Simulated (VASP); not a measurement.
A run of VASP 6.6.1 is set up as follows.

File INCAR:

```
SYSTEM = LaNbF3
PREC = Accurate ; ENCUT = 600
EDIFF = 1E-6 ; ISMEAR = 0
SIGMA = 0.2 ; LREAL = .FALSE.
LASPH = .TRUE. ; NELM = 200
ALGO = Normal ; ISIF = 2
LWAVE = .FALSE. ; LCHARG = .FALSE.
GGA = PE ; NBANDS = 30
GGA_COMPAT = .FALSE. ; LMAXMIX = 6
```

File KPOINTS:

```
Automatic mesh
0
G
  5 5 5
  0 0 0
```

POSCAR

```
LaNbF3
1.0
   -2.0535612406      2.0535612406      5.4684046401
    2.0535612406     -2.0535612406      5.4684046401
    2.0535612406      2.0535612406     -5.4684046401
La Nb F
1 1 3
Direct
    0.9338696854      0.9338696854      0.0000000000
    0.3802781175      0.3802781175      0.0000000000
    0.7722514665      0.2722514665      0.5000000000
    0.2722514665      0.7722514665      0.5000000000
    0.5622873641      0.5622873641      0.0000000000
```

Potentials or basis: VASP PAW PBE potentials, release 64 (La, Nb_sv, F).

Command:

```console
$ cat potpaw_PBE.64/La/POTCAR potpaw_PBE.64/Nb_sv/POTCAR potpaw_PBE.64/F/POTCAR > POTCAR
$ mpirun -np 1 vasp_std > vasp.out
```

Problem. Predict the largest force.

Solution. 0.042 eV/Å.

Problem. What does it give for the pressure?

Solution. -0.1 GPa.

Forces on the atoms (eV/Å):
```
La   0.000  0.000  0.042
Nb   0.000  0.000 -0.006
F    0.000  0.000 -0.019
F    0.000  0.000 -0.019
F    0.000  0.000  0.002
```

Caveat: an odd number of electrons without spin polarisation forces a metal; a magnetic or distorted state may lie lower.

Time and hardware: the PBE single point behind this (5 atoms in its input) took 2.5 min on one MPI rank of Intel Xeon (Emerald Rapids). The host was shared with other jobs, which can slow a run.
